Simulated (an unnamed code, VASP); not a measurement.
# TaSi2 in VASP and in the unnamed code

```
CELL_PARAMETERS angstrom
4.77997 0.00000 0.00000
-2.38998 4.13957 0.00000
0.00000 0.00000 6.55476
ATOMIC_POSITIONS crystal
Ta 0.50000 0.00000 0.00000
Ta 0.50000 0.50000 0.66667
Ta 0.00000 0.50000 0.33333
Si 0.15827 0.31655 0.00000
Si 0.84173 0.15827 0.66667
Si 0.68345 0.84173 0.33333
Si 0.84173 0.68345 0.00000
Si 0.15827 0.84173 0.66667
Si 0.31655 0.15827 0.33333
```

Alike in both runs: functional r2SCAN; k mesh 12 × 12 × 6; occupations gaussian, width 0.1 eV; no spin polarisation.

The unnamed code relaxed the structure, and its values are those at the end. VASP's run is a single point on that final structure, the one shown.

```csv
,VASP,unnamed code
version,VASP 6.6.1,unnamed code
potentials or method,"VASP PAW PBE potentials, release 64 (Ta_pv, Si)","scalar-relativistic, plane waves, PAW"
plane-wave cutoff (eV),520,500
valence electrons in the cell,57,63
```

VASP gave:

| Property | Result |
| --- | --- |
| gap on the k mesh at the Fermi level (eV) | none |
| pressure (GPa) | 0.3 |
| rms of the force components (eV/Å) | 0.003 |

Question: Which values does the unnamed code return?

Answer: gap on the k mesh at the Fermi level (eV): none; pressure (GPa): 0.0; rms of the force components (eV/Å): 0.001.

VASP's potentials were made for PBE, not for r2SCAN. A gap of «none» marks a metal or a gap that the smearing closes. VASP's potentials hold 57 valence electrons a cell and the unnamed code's 63, so a difference there can come from the potentials and not from the codes.

Spin-orbit coupling is off throughout.

Cost of the runs:

|  | VASP | unnamed code |
| --- | --- | --- |
| wall time | not given | 51 s |
| run on | 1 core | 2 threads |
| processor | Intel Xeon 6975P-C (Granite Rapids) | AMD EPYC 9R45 (Zen 5) |
| launch command | `mpirun -np 1 vasp_std > vasp.out` | `dft run input.yaml --threads 2 --pin off --max-ram 5120MiB --backend cpu --events-out ev --progress --plain --runs-dir out` |

Each run was timed once on a shared host, so it is rough. The unnamed code's time covers its whole relaxation, of 4 steps. The unnamed code was a development build. These times show the scale of the cost.
